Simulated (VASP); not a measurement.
# Au in VASP: notebook

The runs below take Au through relaxation of the atoms, single point, with PBEsol.

Everything below comes from runs of VASP 6.6.1. Logs are shortened: lines on timing, memory, paths and dates and some standing lists are left out, and cuts for length are marked.

### 1 The cell of the first run

The cell holds a slab with vacuum, 5 atoms: a = 2.888 Å, b = 2.888 Å, c = 24.431 Å, α = 90.00°, β = 90.00°, γ = 120.00°.

### 2 Relaxation of the atoms, PBEsol

The input, INCAR:

```
SYSTEM = Au
PREC = Accurate
ENCUT = 520
EDIFF = 1E-7
ISMEAR = 0
SIGMA = 0.1
LREAL = .FALSE.
LASPH = .TRUE.
NELM = 60
ALGO = Normal
ISIF = 2
LWAVE = .FALSE.
LCHARG = .FALSE.
LDIPOL = .TRUE.
IDIPOL = 3
DIPOL = 0.5 0.5 0.500
GGA = PS
IBRION = 2
NSW = 80
EDIFFG = -0.02
```

The input, KPOINTS:

```
regular mesh
0
G
  12 12 1
  0 0 0
```

The input, POSCAR:

```
Au
1.0
    2.8876514700      0.0000000000      0.0000000000
   -1.4438257350      2.5007795303      0.0000000000
    0.0000000000      0.0000000000     24.4310302087
Au
5
Direct
    0.6666666667      0.3333333333      0.3069866451
    0.3333333333      0.6666666667      0.4034933225
    0.0000000000      0.0000000000      0.5000000000
    0.6666666667      0.3333333333      0.5965066775
    0.3333333333      0.6666666667      0.6930133549
```

Potentials or basis: VASP PAW PBE potentials, release 64 (Au).

On the command line:

```bash
$ cat potpaw_PBE.64/Au/POTCAR > POTCAR
$ mpirun -np 1 vasp_std > vasp.out
```

OUTCAR:

```text
SYSTEM = Au
   PREC = Accurate
   ENCUT = 520
   EDIFF = 1E-7
   ISMEAR = 0
   LREAL = .FALSE.
   LASPH = .TRUE.
   NELM = 60
   ISIF = 2
   GGA = PS
   IBRION = 2
   NSW = 80
   EDIFFG = -0.02

 ion  position               nearest neighbor table
   1  0.667  0.333  0.307-   2 2.89   2 2.89   2 2.89
   2  0.333  0.667  0.403-   1 2.89   1 2.89   1 2.89   3 2.89   3 2.89   3 2.89
   3  0.000  0.000  0.500-   2 2.89   4 2.89   4 2.89   2 2.89   4 2.89   2 2.89
   4  0.667  0.333  0.597-   5 2.89   5 2.89   5 2.89   3 2.89   3 2.89   3 2.89
   5  0.333  0.667  0.693-   4 2.89   4 2.89   4 2.89

  LATTYP: Found a hexagonal cell.
 ALAT       =     2.8876514700
 C/A-ratio  =     8.4605190282

  Lattice vectors:

 A1 = (   2.8876514700,   0.0000000000,   0.0000000000)
 A2 = (  -1.4438257350,   2.5007795303,   0.0000000000)
 A3 = (   0.0000000000,   0.0000000000,  24.4310302087)

Analysis of symmetry for initial positions (statically):
=====================================================================
 Subroutine PRICEL returns:
 Original cell was already a primitive cell.

 Routine SETGRP: Setting up the symmetry group for a
 hexagonal supercell.

 Subroutine GETGRP returns: Found 12 space group operations
 (whereof 12 operations were pure point group operations)
 out of a pool of 24 trial point group operations.

The static configuration has the point symmetry D_3d.

Analysis of symmetry for dynamics (positions and initial velocities):
=====================================================================
 Subroutine PRICEL returns:
 Original cell was already a primitive cell.

 Routine SETGRP: Setting up the symmetry group for a
 hexagonal supercell.

 Subroutine GETGRP returns: Found 12 space group operations
 (whereof 12 operations were pure point group operations)
 out of a pool of 24 trial point group operations.

The dynamic configuration has the point symmetry D_3d.

 Subroutine INISYM returns: Found 12 space group operations
 (whereof 12 operations are pure point group operations),
[... 124 lines left out ...]
   IVDW    =     0    specifies the selected vdW correction
   LEPSILON=     F    determine dielectric tensor
   LRPA    =     F    only Hartree local field effects (RPA)
 conjugate gradient relaxation of ions
 non-spin polarized calculation
 Gauss-broadening in eV      SIGMA  =   0.10
  energy-cutoff  :      520.00
  volume of cell :      176.43
 maximum number of plane-waves:      4831
 NGX is ok and might be reduce to    24

--------------------------------------- Ionic step        1  -------------------------------------------

 number of electron      55.0000010 magnetization

 Free energy of the ion-electron system (eV)
  ---------------------------------------------------
  ext. energy  EPLUGINS =         0.00000000
  ---------------------------------------------------
  free energy    TOTEN  =       -18.72177579 eV

  energy without entropy =      -18.71016084  energy(sigma->0) =      -18.71596831

------------------------ aborting loop because EDIFF is reached ----------------------------------------

  FORCE on cell =-STRESS in cart. coord.  units (eV):
  Direction    XX          YY          ZZ          XY          YZ          ZX
  --------------------------------------------------------------------------------------
  -------------------------------------------------------------------------------------
  Total       -3.1991072     -3.1991072     -0.1797199     -0.0000000      0.0000000      0.0000000
  in kB      -29.0520919    -29.0520919     -1.6320926     -0.0000000      0.0000000      0.0000000
  external PRESSURE =     -19.9120921 kB  Pullay stress =       0.0000000 kB
[... 26 lines left out ...]
--------------------------------------- Ionic step        2  -------------------------------------------

 number of electron      55.0000010 magnetization

 dipolmoment           0.000000      0.000000     -0.000000 electrons x Angstroem

------------------------ aborting loop because EDIFF is reached ----------------------------------------

  FORCE on cell =-STRESS in cart. coord.  units (eV):
  Direction    XX          YY          ZZ          XY          YZ          ZX
  --------------------------------------------------------------------------------------
  -------------------------------------------------------------------------------------
  Total       -3.2410730     -3.2410730     -0.2194238     -0.0000000      0.0000000      0.0000000
  in kB      -29.4331966    -29.4331966     -1.9926560     -0.0000000      0.0000000      0.0000000
  external PRESSURE =     -20.2863497 kB  Pullay stress =       0.0000000 kB
[... 26 lines left out ...]
--------------------------------------- Ionic step        3  -------------------------------------------

 number of electron      55.0000009 magnetization

 dipolmoment           0.000000      0.000000      0.000000 electrons x Angstroem

 Free energy of the ion-electron system (eV)
  ---------------------------------------------------
  ext. energy  EPLUGINS =         0.00000000
  ---------------------------------------------------
  free energy    TOTEN  =       -18.72487212 eV

  energy without entropy =      -18.71339754  energy(sigma->0) =      -18.71913483

 E-fermi :   1.6197     XC(G=0):  -6.8998

 val. band max:        1.5855170692   @ k =   0.2500   0.2500   0.0000
 cond. band min:       1.7052596473   @ k =   0.0000   0.0000   0.0000
 fundamental gap:      0.1197425781
 Fermi energy:         1.6197015693

 k-point     1 :       0.0000    0.0000    0.0000
  band No.  band energies     occupation
      1      -7.8760      2.00000
      2      -6.9940      2.00000
      3      -5.9905      2.00000
      4      -5.4528      2.00000
      5      -5.4248      2.00000
      6      -2.9926      2.00000
[... 673 lines left out ...]
     32       6.7542      0.00000
     33       6.7542      0.00000

------------------------ aborting loop because EDIFF is reached ----------------------------------------

 vacuum level on the upper side and lower side of the slab       (xc-potential included)        -0.176        -0.176

  FORCE on cell =-STRESS in cart. coord.  units (eV):
  Direction    XX          YY          ZZ          XY          YZ          ZX
  --------------------------------------------------------------------------------------
  -------------------------------------------------------------------------------------
  Total       -3.2757264     -3.2757264     -0.2480806     -0.0000000      0.0000000      0.0000000
  in kB      -29.7478951    -29.7478951     -2.2528972     -0.0000000      0.0000000      0.0000000
  external PRESSURE =     -20.5828958 kB  Pullay stress =       0.0000000 kB
[... 20 lines left out ...]
  FREE ENERGIE OF THE ION-ELECTRON SYSTEM (eV)
  ---------------------------------------------------
  free  energy   TOTEN  =       -18.7248721182 eV

  energy  without entropy=      -18.7133975381  energy(sigma->0) =      -18.71913483

 reached required accuracy - stopping structural energy minimisation

 vacuum level on the upper side and lower side of the slab         6.813         6.813
```

Wall time 4.6 min (1 thread of Intel Xeon 8481C, shared host); peak memory 0.37 GiB.

Results:

* Free energy: -18.7249 eV
* Energy gained by relaxing: 0.6 meV/atom
* Ionic steps: 3
* Largest force after relaxing: 0.015 eV/Å
* Band gap on the k mesh: zero (an odd number of electrons rules out a gap without spin polarisation)

Forces in eV/Å, atoms in the order of the input:
```
Au   0.000  0.000  0.015
Au   0.000  0.000  0.009
Au   0.000  0.000  0.000
Au   0.000  0.000 -0.009
Au   0.000  0.000 -0.015
```

The path:
```tsv
step	energy change (eV)	largest force (eV/Å)	pressure (GPa)
1	0.0000	0.1648	-1.99
2	-0.0023	0.0860	-2.03
3	-0.0031	0.0155	-2.06
```

Final structure:
```
CELL_PARAMETERS angstrom
2.88765 0.00000 0.00000
-1.44383 2.50078 0.00000
0.00000 0.00000 24.43103
ATOMIC_POSITIONS crystal
Au 0.66667 0.33333 0.30671
Au 0.33333 0.66667 0.40414
Au 0.00000 0.00000 0.50000
Au 0.66667 0.33333 0.59586
Au 0.33333 0.66667 0.69329
```

Caveat: the PAW data sets were made with another functional, which shifts forces and pressure a little; spin-orbit coupling is left out, which moves the levels of the heavy elements.

### 3 Single point, PBEsol, non-collinear spin, zero start, spin-orbit coupling

The input, INCAR:

```
SYSTEM = Au
ALGO = Normal
DIPOL = 0.5 0.5 0.500
EDIFF = 1E-6
ENCUT = 520
GGA = PS
GGA_COMPAT = .False.
IDIPOL = 3
ISIF = 2
ISMEAR = 0
LASPH = .True.
LCHARG = .True.
LDIPOL = .True.
LMAXMIX = 4
LORBIT = 11
LORBMOM = .True.
LREAL = .False.
LSORBIT = .True.
LVACPOTAV = .True.
LVHAR = .True.
LWAVE = .False.
MAGMOM = 0 0 0 0 0 0 0 0 0 0 0 0 0 0 0
NBANDS = 70
NELM = 150
PREC = Accurate
SIGMA = 0.1
```

The input, KPOINTS:

```
k-points
0
Gamma
  12 12 1
  0 0 0
```

The input, POSCAR:

```
Au
1.0
    2.8876514700      0.0000000000      0.0000000000
   -1.4438257350      2.5007795303      0.0000000000
    0.0000000000      0.0000000000     24.4310302087
Au
5
Direct
    0.6666666667      0.3333333333      0.3070133085
    0.3333333333      0.6666666667      0.4043291603
    0.0000000000      0.0000000000      0.4999999993
    0.6666666667      0.3333333333      0.5956708392
    0.3333333333      0.6666666667      0.6929866928
```

Potentials or basis: VASP PAW PBE potentials, release 64 (Au).

On the command line:

```bash
$ cat potpaw_PBE.64/Au/POTCAR > POTCAR
$ mpirun -np 1 vasp_ncl > vasp.out
```

It took 16 min on 1 thread of Oxide Virtual Turin-like, shared host; peak memory 0.91 GiB.

Results (log left out):

```yaml
Free_energy: -20.1674 eV
Largest_force: 0.071 eV/Å
Net_moment: 0.00 μB per cell
Valence_electrons_inside_the_program's_atomic_spheres: Au 9.56, 9.63, 9.65 (each value once)
```

Forces in eV/Å, atoms in the order of the input:
```
Au   0.000  0.000  0.071
Au   0.000  0.000 -0.017
Au   0.000  0.000  0.000
Au   0.000  0.000  0.017
Au   0.000  0.000 -0.071
```

Moments on the atoms (μB; x, y, z):
```
Au  0.00 0.00 0.00
Au  0.00 0.00 0.00
Au  0.00 0.00 0.00
Au  0.00 0.00 0.00
Au  0.00 0.00 0.00
```

Caveat: the PAW data sets were made with another functional, which shifts forces and pressure a little.

The gap in the log of VASP goes by the Fermi energy; the results here count the filled bands.